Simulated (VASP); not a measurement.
Input of a VASP 6.6.1 run:

File INCAR:

```
ALGO = Normal ; EDIFF = 1E-8
ENCUT = 600 ; GGA = PE
IBRION = 6 ; ISIF = 3
ISMEAR = -1 ; IVDW = 12
LASPH = T ; LCHARG = F
LREAL = F ; LWAVE = F
NBANDS = 8 ; NELM = 60
NFREE = 2 ; NSW = 1
POTIM = 0.015 ; PREC = Accurate
SIGMA = 0.15
```

File KPOINTS:

```
k-points
0
Gamma
  20 20 20
```

File POSCAR:

```
P
1.0
    2.3917377870      0.0000000000      0.0000000000
    0.0000000000      2.3917377870      0.0000000000
    0.0000000000      0.0000000000      2.3917392430
P
1
Direct
    0.0000000000      0.0000000000      0.0000000000
```

Potentials or basis: VASP PAW PBE potentials, release 64 (P).

The run is started by

```sh
$ cat potpaw_PBE.64/P/POTCAR > POTCAR
$ mpirun -np 1 vasp_std > vasp.out
```

(1) Predict the elastic constants C11, C12, C44.

(2) Estimate the Voigt bulk modulus.

(3) Predict the dispersion energy per atom.

Results:

(1) 293, 57, 66 GPa.

(2) 135 GPa.

(3) -0.516 eV.

Note on the elastic constants: the cell is under a pressure of 2.6 GPa, the mean of the first three numbers on OUTCAR's first "in kB" line. With IBRION = 6, VASP's tables follow a convention in which the nine constants of the upper-left block (C11, C12, …, C33) lack the cell's pressure, while stability, moduli and sound speeds follow from the slopes of stress against strain, which include it. So 2.6 GPa was added to those nine, and the others, such as C44, are unchanged. That makes C11 293 GPa in place of 290, and the Voigt bulk modulus 135 GPa in place of 133.

Caveat: the cell is under stress, which shifts elastic constants.

Run time: the PBE+D3(BJ) elastic-constant run behind this took 9.1 min of wall time on one MPI rank of AMD EPYC 9R45 (Zen 5). The host was shared, so the time is rough.
